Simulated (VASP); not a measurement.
# BP (r.bp) in VASP: single point with PBE

Aim: the single point of BP (r.bp) with PBE.

Program: VASP 6.6.1. These are calculated values, not measurements. Logs are shortened: lines on timing, memory, paths and dates and some standing lists are left out, and cuts for length are marked.

**1. The cell of the first run**

The cell holds a slab with vacuum, 2 atoms: a = 3.261 Å, b = 3.261 Å, c = 21.320 Å, α = 90.00°, β = 90.00°, γ = 120.00°.

**2. Single point, PBE**

The input, INCAR:

```
SYSTEM = BP
PREC     = Accurate       ! precision mode
ENCUT    = 420            ! plane-wave cutoff, eV
EDIFF    = 1E-6           ! SCF threshold, eV
ISMEAR   = 0              ! smearing method
SIGMA    = 0.04           ! smearing width, eV
LREAL    = .False.        ! projectors in reciprocal space
LASPH    = .True.         ! aspherical terms in the spheres
NELM     = 120            ! most SCF steps
ALGO     = Normal         ! electronic algorithm
ISIF     = 2              ! what is computed and relaxed
LWAVE    = .False.        ! write WAVECAR
LCHARG   = .False.        ! write CHGCAR
LDIPOL   = .True.       
IDIPOL   = 3            
DIPOL    = 0.5 0.5 0.647
GGA      = PE             ! functional
NBANDS   = 11             ! bands
GGA_COMPAT= .False.      
NELMDL   = -8
```

The input, KPOINTS:

```
Automatic mesh
0
Gamma
  12 12 1
  0 0 0
```

The input, POSCAR:

```
BP
1.0
    3.2605965391      0.0000000000      0.0000000000
   -1.6302982695      2.8237594343      0.0000000000
    0.0000000000      0.0000000000     21.3200000000
B P
1 1
Direct
    0.3333333333      0.6666666667      0.6473487784
    0.0000000000      0.0000000000      0.6464627859
```

Potentials or basis: VASP PAW PBE potentials, release 64 (B, P).

Started as:

```sh
$ cat potpaw_PBE.64/B/POTCAR potpaw_PBE.64/P/POTCAR > POTCAR
$ mpirun -np 1 vasp_std > vasp.out
```

OUTCAR:

```text
SYSTEM = BP
   PREC = Accurate
   ENCUT = 420
   EDIFF = 1E-6
   ISMEAR = 0
   LREAL = .False.
   LASPH = .True.
   NELM = 120
   ISIF = 2
   GGA = PE
   NELMDL = -8

 ion  position               nearest neighbor table
   1  0.333  0.667  0.647-   2 1.88   2 1.88   2 1.88
   2  0.000  0.000  0.646-   1 1.88   1 1.88   1 1.88

  LATTYP: Found a hexagonal cell.
 ALAT       =     3.2605965391
 C/A-ratio  =     6.5386808041

  Lattice vectors:

 A1 = (   3.2605965391,   0.0000000000,   0.0000000000)
 A2 = (  -1.6302982695,   2.8237594343,   0.0000000000)
 A3 = (   0.0000000000,   0.0000000000,  21.3200000000)

Analysis of symmetry for initial positions (statically):
=====================================================================
 Subroutine PRICEL returns:
 Original cell was already a primitive cell.

 Routine SETGRP: Setting up the symmetry group for a
 hexagonal supercell.

 Subroutine GETGRP returns: Found  6 space group operations
 (whereof  6 operations were pure point group operations)
 out of a pool of 24 trial point group operations.

The static configuration has the point symmetry C_3v.

Analysis of symmetry for dynamics (positions and initial velocities):
=====================================================================
 Subroutine PRICEL returns:
 Original cell was already a primitive cell.

 Routine SETGRP: Setting up the symmetry group for a
 hexagonal supercell.

 Subroutine GETGRP returns: Found  6 space group operations
 (whereof  6 operations were pure point group operations)
 out of a pool of 24 trial point group operations.

The dynamic configuration has the point symmetry C_3v.

 Subroutine INISYM returns: Found  6 space group operations
 (whereof  6 operations are pure point group operations),
 and found     1 'primitive' translations

----------------------------------------------------------------------------------------

                                     Primitive cell

  volume of cell :     196.2962

  direct lattice vectors                    reciprocal lattice vectors
     3.260596539  0.000000000  0.000000000     0.306692345  0.177068908  0.000000000
    -1.630298269  2.823759434  0.000000000     0.000000000  0.354137816  0.000000000
     0.000000000  0.000000000 21.320000000     0.000000000  0.000000000  0.046904315

  length of vectors
     3.260596539  3.260596539 21.320000000     0.354137816  0.354137816  0.046904315

  position of ions in fractional coordinates (direct lattice)
     0.333333333  0.666666667  0.647348778
     0.000000000  0.000000000  0.646462786

  ion indices of the primitive-cell ions
   primitive index   ion index
                 1           1
                 2           2

----------------------------------------------------------------------------------------

 KPOINTS: Automatic mesh

Automatic generation of k-mesh.
 Grid dimensions read from file:
 generate k-points for:   12   12    1

 Generating k-lattice:

  Cartesian coordinates                     Fractional coordinates (reciprocal lattice)
     0.025557695  0.014755742  0.000000000     0.083333333  0.000000000  0.000000000
     0.000000000  0.029511485  0.000000000     0.000000000  0.083333333  0.000000000
     0.000000000  0.000000000  0.046904315     0.000000000  0.000000000  1.000000000

  Length of vectors
     0.029511485  0.029511485  0.046904315

  Shift w.r.t. Gamma in fractional coordinates (k-lattice)
     0.000000000  0.000000000  0.000000000

 Subroutine IBZKPT returns following result:
 ===========================================

 Found     19 irreducible k-points:

 Following reciprocal coordinates:
            Coordinates               Weight
  0.000000  0.000000  0.000000      1.000000
  0.083333 -0.000000  0.000000      6.000000
  0.166667 -0.000000  0.000000      6.000000
  0.250000 -0.000000  0.000000      6.000000
  0.333333 -0.000000  0.000000      6.000000
  0.416667  0.000000  0.000000      6.000000
[... 11 lines left out ...]
  0.333333  0.250000  0.000000     12.000000
  0.333333  0.333333  0.000000      2.000000
   k-points           NKPTS =     19   k-points in BZ     NKDIM =     19   number of bands    NBANDS=     11
   number of dos      NEDOS =    301   number of ions     NIONS =      2
   total plane-waves  NPLWV =  82944
   dimension x,y,z NGX =    24 NGY =   24 NGZ =  144
   dimension x,y,z NGXF=    48 NGYF=   48 NGZF=  288
   ions per type =               1   1
   NGX,Y,Z   is equivalent  to a cutoff of  12.24, 12.24, 11.23 a.u.
   NGXF,Y,Z  is equivalent  to a cutoff of  24.47, 24.47, 22.46 a.u.
 SYSTEM =  BP
   PREC   = accura    normal or accurate (medium, high low for compatibility)
   ISTART =      0    job   : 0-new  1-cont  2-samecut
   ICHARG =      2    charge: 1-file 2-atom 10-const
   ISPIN  =      1    spin polarized calculation?
   LNONCOLLINEAR =      F non collinear calculations
   LSORBIT =      F    spin-orbit coupling
   LASPH  =      T    aspherical Exc in radial PAW
   ENCUT  =  420.0 eV  30.87 Ry    5.56 a.u.   5.45  5.45 35.63*2*pi/ulx,y,z
   NELM   =    120;   NELMIN=  2; NELMDL= -8     # of ELM steps
   EDIFF  = 0.1E-05   stopping-criterion for ELM
   LREAL  =      F    real-space projection
   EDIFFG = 0.1E-04   stopping-criterion for IOM
   NSW    =      0    number of steps for IOM
   IBRION =     -1    ionic relax: 0-MD 1-quasi-New 2-CG
   NFREE  =      0    steps in history (QN), initial steepest desc. (CG)
   ISIF   =      2    stress and relaxation
   ISYM   =      2    0-nonsym 1-usesym 2-fastsym
   POTIM  = 0.5000    time-step for ionic-motion
   TEBEG  =    0.0;   TEEND  =   0.0 temperature during run
   PSTRESS=    0.0 pullay stress
   NELECT =       8.0000    total number of electrons
   NUPDOWN=      -1.0000    fix difference up-down
   EMIN   =  10.00;   EMAX   =-10.00  energy-range for DOS
   EFERMI =   0.00;   METHOD = LEGACY
   ISMEAR =     0;   SIGMA  =   0.04  broadening in eV -4-tet -1-fermi 0-gaus
   EFERMI_NEDOS =   21; number of points for ismear=-14 and -15
   IALGO  =     38    algorithm
   IMIX   =      4    mixing-type and parameters
     AMIX     =   0.40;   BMIX     =  1.00
     AMIX_MAG =   1.60;   BMIX_MAG =  1.00
  volume/ion in A,a.u.               =      98.15       662.34
  Fermi-wavevector in a.u.,A,eV,Ry     =   0.563379  1.064632  4.318437  0.317396
  Thomas-Fermi vector in A             =   1.600495
   LORBIT       =      0    0 simple, 1 ext, 2 COOP (PROOUT), +10 PAW based schemes
   GGA     = PE    functional components
   LHFCALC =     F    Hartree Fock is set to
   AEXX    =    0.0000 exact exchange contribution
   IVDW    =     0    specifies the selected vdW correction
   LEPSILON=     F    determine dielectric tensor
   LRPA    =     F    only Hartree local field effects (RPA)
 non-spin polarized calculation
 Gauss-broadening in eV      SIGMA  =   0.04
  energy-cutoff  :      420.00
  volume of cell :      196.30
 maximum number of plane-waves:      3901
 NGX is ok and might be reduce to    24
   NGX = 11   NGY = 11   NGZ = 71

 dipolmoment           0.000000      0.000000     -0.000000 electrons x Angstroem

 number of electron       7.9999999 magnetization

 dipolmoment           0.000000      0.000000      0.000258 electrons x Angstroem

 Free energy of the ion-electron system (eV)
  ---------------------------------------------------
  ext. energy  EPLUGINS =         0.00000000
  ---------------------------------------------------
  free energy    TOTEN  =       -12.14868447 eV

  energy without entropy =      -12.14868447  energy(sigma->0) =      -12.14868447

 E-fermi :  -3.5246     XC(G=0):  -2.0131

 val. band max:       -3.7217274245   @ k =   0.3333   0.3333   0.0000
 cond. band min:      -2.7711397894   @ k =   0.3333   0.3333   0.0000
 fundamental gap:      0.9505876351
 Fermi energy:        -3.5246381673

 k-point     1 :       0.0000    0.0000    0.0000
  band No.  band energies     occupation
      1     -17.1552      2.00000
      2      -7.6640      2.00000
      3      -5.3771      2.00000
      4      -5.3771      2.00000
      5       0.1339      0.00000
      6       0.8342      0.00000
      7       0.8342      0.00000
      8       1.2634      0.00000
      9       1.3622      0.00000
     10       1.5690      0.00000
     11       2.4138      0.00000

 k-point     2 :       0.0833   -0.0000    0.0000
  band No.  band energies     occupation
      1     -17.0533      2.00000
      2      -7.5536      2.00000
      3      -5.9131      2.00000
      4      -5.5722      2.00000
      5       0.2391      0.00000
      6       0.6302      0.00000
      7       1.2482      0.00000
      8       1.3915      0.00000
      9       1.6535      0.00000
     10       1.9771      0.00000
     11       2.5422      0.00000

 k-point     3 :       0.1667   -0.0000    0.0000
  band No.  band energies     occupation
      1     -16.7505      2.00000
      2      -7.2254      2.00000
      3      -7.1593      2.00000
      4      -6.0245      2.00000
      5       0.1243      0.00000
      6       0.6994      0.00000
      7       1.7723      0.00000
      8       2.0555      0.00000
      9       2.3520      0.00000
     10       2.7742      0.00000
     11       2.9507      0.00000
[... 197 lines left out ...]
 k-point    18 :       0.3333    0.2500    0.0000
  band No.  band energies     occupation
      1     -14.1273      2.00000
      2     -11.4331      2.00000
      3      -9.3733      2.00000
      4      -4.1735      2.00000
      5      -2.3503      0.00000
      6       2.5573      0.00000
      7       3.0539      0.00000
      8       4.2260      0.00000
      9       5.1856      0.00000
     10       6.1580      0.00000
     11       6.3505      0.00000

 k-point    19 :       0.3333    0.3333    0.0000
  band No.  band energies     occupation
      1     -13.8916      2.00000
      2     -11.5125      2.00000
      3      -9.7663      2.00000
      4      -3.7217      2.00000
      5      -2.7711      0.00000
      6       2.7172      0.00000
      7       3.3986      0.00000
      8       4.6616      0.00000
      9       5.5429      0.00000
     10       6.7088      0.00000
     11       6.7624      0.00000

------------------------ aborting loop because EDIFF is reached ----------------------------------------

 vacuum level on the upper side and lower side of the slab       (xc-potential included)        -0.122        -0.125

  FORCE on cell =-STRESS in cart. coord.  units (eV):
  Direction    XX          YY          ZZ          XY          YZ          ZX
  --------------------------------------------------------------------------------------
  -------------------------------------------------------------------------------------
  Total       -1.4717833     -1.4717833     -0.0049597     -0.0000000      0.0000000      0.0000000
  in kB      -12.0127518    -12.0127518     -0.0404812     -0.0000000      0.0000000      0.0000000
  external PRESSURE =      -8.0219949 kB  Pullay stress =       0.0000000 kB

 VOLUME and BASIS-vectors are now :
 -----------------------------------------------------------------------------
  energy-cutoff  :      420.00
  volume of cell :      196.30
      direct lattice vectors                 reciprocal lattice vectors
     3.260596539  0.000000000  0.000000000     0.306692345  0.177068908  0.000000000
    -1.630298269  2.823759434  0.000000000     0.000000000  0.354137816  0.000000000
     0.000000000  0.000000000 21.320000000     0.000000000  0.000000000  0.046904315

 POSITION                                       TOTAL-FORCE (eV/Angst)
 -----------------------------------------------------------------------------------
     -0.00000      1.88251     13.80148        -0.000000      0.000000     -0.053411
      0.00000      0.00000     13.78259         0.000000     -0.000000      0.053411
 -----------------------------------------------------------------------------------
    total drift:                                0.000000     -0.000000     -0.000152

  FREE ENERGIE OF THE ION-ELECTRON SYSTEM (eV)
  ---------------------------------------------------
  free  energy   TOTEN  =       -12.1486844706 eV

  energy  without entropy=      -12.1486844706  energy(sigma->0) =      -12.14868447

 vacuum level on the upper side and lower side of the slab         1.343         1.338
```

Wall time 74 s (1 thread of Intel Xeon 8259CL, shared host); peak memory 0.27 GiB.

Results:

```
Free energy            : -12.1487 eV
Largest force          : 0.053 eV/Å
Band gap on the k mesh : 0.95 eV, direct
```

Forces on the atoms (eV/Å):
```
B    0.000  0.000 -0.053
P    0.000  0.000  0.053
```
